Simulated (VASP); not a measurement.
# K2S (Fm-3m) in VASP: a series of runs, part 2 of 2

VASP 6.6.1. The steps go on from the part before.

## 3. Single point, PBE

This run uses another cell than the first one, of 34.65 Å³/atom, 0.850 times its volume.

The input, INCAR:

```
SYSTEM = K2S
PREC = Accurate ; ENCUT = 500
EDIFF = 1E-6 ; ISMEAR = 0
SIGMA = 0.02 ; LREAL = .FALSE.
LASPH = .TRUE. ; NELM = 120
ALGO = Normal ; ISIF = 2
LWAVE = .FALSE. ; LCHARG = .FALSE.
GGA = PE ; NBANDS = 19
GGA_COMPAT = .FALSE.
```

The input, KPOINTS:

```
Automatic mesh
0
G
  6 6 6
  0 0 0
```

The input, POSCAR:

```
K2S
1.0
    0.0000000000      3.7317828556      3.7317828556
    3.7317828556      0.0000000000      3.7317828556
    3.7317828556      3.7317828556      0.0000000000
K S
2 1
Direct
    0.7500000000      0.7500000000      0.7500000000
    0.2500000000      0.2500000000      0.2500000000
    0.0000000000      0.0000000000      0.0000000000
```

Potentials or basis: VASP PAW PBE potentials, release 64 (K_sv, S).

Started as:

```sh
$ cat potpaw_PBE.64/K_sv/POTCAR potpaw_PBE.64/S/POTCAR > POTCAR
$ mpirun -np 1 vasp_std > vasp.out
```

OUTCAR:

```text
SYSTEM = K2S
   PREC = Accurate
   ENCUT = 500
   EDIFF = 1E-6
   ISMEAR = 0
   LREAL = .FALSE.
   LASPH = .TRUE.
   NELM = 120
   ISIF = 2
   GGA = PE

 ion  position               nearest neighbor table
   1  0.750  0.750  0.750-   3 3.23   3 3.23   3 3.23   3 3.23   2 3.73   2 3.73   2 3.73   2 3.73
                             2 3.73   2 3.73
   2  0.250  0.250  0.250-   3 3.23   3 3.23   3 3.23   3 3.23   1 3.73   1 3.73   1 3.73   1 3.73
                             1 3.73   1 3.73
   3  0.000  0.000  0.000-   1 3.23   1 3.23   1 3.23   2 3.23   2 3.23   2 3.23   2 3.23   1 3.23

  LATTYP: Found a face centered cubic cell.
 ALAT       =     7.4635657112
[... 538 lines left out ...]
  --------------------------------------------------------------------------------------
  -------------------------------------------------------------------------------------
  Total        0.0145771      0.0145771      0.0145771      0.0000000      0.0000000     -0.0000000
  in kB        0.2246998      0.2246998      0.2246998      0.0000000      0.0000000     -0.0000000
  external PRESSURE =       0.2246998 kB  Pullay stress =       0.0000000 kB

 VOLUME and BASIS-vectors are now :
 -----------------------------------------------------------------------------
  energy-cutoff  :      500.00
  volume of cell :      103.94
      direct lattice vectors                 reciprocal lattice vectors
     0.000000000  3.731782856  3.731782856    -0.133984216  0.133984216  0.133984216
     3.731782856  0.000000000  3.731782856     0.133984216 -0.133984216  0.133984216
     3.731782856  3.731782856  0.000000000     0.133984216  0.133984216 -0.133984216

 POSITION                                       TOTAL-FORCE (eV/Angst)
 -----------------------------------------------------------------------------------
      5.59767      5.59767      5.59767        -0.000000     -0.000000     -0.000000
      1.86589      1.86589      1.86589         0.000000      0.000000      0.000000
      0.00000      0.00000      0.00000        -0.000000      0.000000     -0.000000
 -----------------------------------------------------------------------------------
    total drift:                               -0.000000     -0.000000      0.000000

  FREE ENERGIE OF THE ION-ELECTRON SYSTEM (eV)
  ---------------------------------------------------
  free  energy   TOTEN  =        -9.4207979464 eV

  energy  without entropy=       -9.4207979464  energy(sigma->0) =       -9.42079795
```

OSZICAR:

```text
N       E                     dE             d eps       ncg     rms          rms(c)
DAV:   1     0.153199460370E+03    0.15320E+03   -0.10719E+04   608   0.105E+03
DAV:   2     0.129543073554E+01   -0.15190E+03   -0.14714E+03   680   0.299E+02
DAV:   3    -0.105888048008E+02   -0.11884E+02   -0.11844E+02  1098   0.656E+01
DAV:   4    -0.108588882569E+02   -0.27008E+00   -0.26993E+00   840   0.921E+00
DAV:   5    -0.108730528702E+02   -0.14165E-01   -0.14163E-01   967   0.137E+00    0.516E+00
DAV:   6    -0.948613312864E+01    0.13869E+01   -0.37589E+00   841   0.730E+00    0.465E+00
DAV:   7    -0.940330976922E+01    0.82823E-01   -0.96823E-01   816   0.312E+00    0.341E+00
DAV:   8    -0.943140551815E+01   -0.28096E-01   -0.27779E-01   677   0.198E+00    0.103E+00
DAV:   9    -0.941481711780E+01    0.16588E-01   -0.94508E-02   691   0.862E-01    0.569E-01
DAV:  10    -0.942131797849E+01   -0.65009E-02   -0.12189E-02   683   0.404E-01    0.174E-01
DAV:  11    -0.942049540671E+01    0.82257E-03   -0.64545E-03   716   0.240E-01    0.109E-01
DAV:  12    -0.942082160117E+01   -0.32619E-03   -0.25504E-03   688   0.143E-01    0.111E-01
DAV:  13    -0.942079426383E+01    0.27337E-04   -0.95925E-04   705   0.940E-02    0.200E-02
DAV:  14    -0.942079774519E+01   -0.34814E-05   -0.29785E-05   672   0.246E-02    0.103E-02
DAV:  15    -0.942079794641E+01   -0.20123E-06   -0.54581E-06   687   0.735E-03
   1 F= -.94207979E+01 E0= -.94207979E+01  d E =-.183283E-27
```

stdout:

```text
POSCAR found type information on POSCAR K S
 POSCAR found :  2 types and       3 ions
 scaLAPACK will be used
 LDA part: xc-table for (Slater+PW92), standard interpolation
 POSCAR, INCAR and KPOINTS ok, starting setup
 FFT: planning ... GRIDC
 FFT: planning ... GRID_SOFT
 FFT: planning ... GRID
 WAVECAR not read
 entering main loop
```

Run time: 26 s. Hardware: 1 thread of Intel Xeon Platinum 8488C (Sapphire Rapids), shared host; peak memory 0.23 GiB.

Results:

```yaml
Free_energy: -9.4208 eV
Pressure: 0.0 GPa
Band_gap_on_the_k_mesh: 2.32 eV, indirect (least direct gap 2.49 eV)
```

A k mesh can miss the band edges.

## 4. Relaxation of cell and atoms, PBE

The input, INCAR:

```
SYSTEM = K2S
  PREC = Accurate
  ENCUT = 500
  EDIFF = 1E-7
  ISMEAR = 0
  SIGMA = 0.02
  LREAL = .FALSE.
  LASPH = .TRUE.
  NELM = 120
  ALGO = Normal
  ISIF = 3
  LWAVE = .FALSE.
  LCHARG = .FALSE.
  GGA = PE
  IBRION = 2
  NSW = 80
  EDIFFG = -0.01
  GGA_COMPAT = .FALSE.
  NELMIN = 4
```

The input, KPOINTS:

```
regular mesh
0
G
  6 6 6
  0 0 0
```

The input, POSCAR:

```
K2S
1.0
    0.0000000000      3.9390771990      3.9390771990
    3.9390771990      0.0000000000      3.9390771990
    3.9390771990      3.9390771990      0.0000000000
K S
2 1
Direct
    0.7500000000      0.7500000000      0.7500000000
    0.2500000000      0.2500000000      0.2500000000
    0.0000000000      0.0000000000      0.0000000000
```

Started as:

```sh
$ cat potpaw_PBE.64/K_sv/POTCAR potpaw_PBE.64/S/POTCAR > POTCAR
$ mpirun -np 1 vasp_std > vasp.out
```

Run time: 96 s. Hardware: 1 thread of Intel Xeon Platinum 8488C (Sapphire Rapids), shared host; peak memory 0.27 GiB.

It converged, with:

- Free energy: -9.4236 eV
- Relaxed volume: 34.66 Å³/atom
- Relaxed cell: a = 5.278 Å, b = 5.278 Å, c = 5.278 Å, α = 60.00°, β = 60.00°, γ = 60.00°
- Space group after relaxing (to 0.05 Å): Fm-3m (No. 225)
- Energy gained by relaxing: 45.2 meV/atom
- Ionic steps: 4
- Pressure after relaxing: 0.0 GPa
- Band gap on the k mesh: 2.32 eV, indirect (least direct gap 2.49 eV)

Step by step:
| step | energy change (eV) | largest force (eV/Å) | pressure (GPa) | volume (Å³) |
| --- | --- | --- | --- | --- |
| 1 | 0.0000 | 0.0000 | -2.08 | 122.24 |
| 2 | -0.0972 | 0.0000 | -1.27 | 113.12 |
| 3 | -0.1349 | 0.0000 | -0.21 | 105.34 |
| 4 | -0.1357 | 0.0000 | 0.03 | 103.98 |

Final structure:
```yaml
crystal:
  lattice:
    - [0.00000, 3.73229, 3.73229]
    - [3.73229, 0.00000, 3.73229]
    - [3.73229, 3.73229, 0.00000]
  atoms:
    - { symbol: K, position: [0.75000, 0.75000, 0.75000] }
    - { symbol: K, position: [0.25000, 0.25000, 0.25000] }
    - { symbol: S, position: [0.00000, 0.00000, 0.00000] }
```

Levels at points of the mesh, in eV from the valence-band top:
```csv
k point,band 9,band 10,band 11,band 12,band 13,band 14,band 15,band 16
"(0.00, 0.00, 0.00)",-9.59,-0.17,-0.17,-0.17,2.32,5.46,5.46,7.39
"(0.50, 0.00, 0.00)",-9.41,-0.60,-0.06,-0.06,4.67,4.91,5.78,5.78
"(0.50, 0.50, 0.00)",-9.37,-0.72,0.00,0.00,3.50,5.24,6.47,6.58
```

A k mesh can miss the band edges. As with any semilocal functional, this PBE gap is likely too small.

## 5. Overview

| task | cell | k mesh | smearing | gap on the mesh (eV) | pressure (GPa) |
| --- | --- | --- | --- | --- | --- |
| single point | a = 5.571 Å, angles 60.0°, 3 atoms | 4 × 4 × 4 | gaussian 0.1 eV | 1.93 | -2.1 |
| single point | a = 5.278 Å, angles 60.0°, 3 atoms | 6 × 6 × 6 | gaussian 0.02 eV | 2.32 | 0.0 |
| relaxation of cell and atoms | relaxed from a = 5.571 Å, angles 60.0°, 3 atoms | 6 × 6 × 6 | gaussian 0.02 eV | 2.32 | 0.0 |

Alike in all rows: level PBE; potentials or basis VASP PAW PBE potentials, release 64 (K_sv, S); no spin polarisation; cutoff (eV) 500.

Total energies depend on the potentials used, so only differences within one code and one set of settings carry meaning.
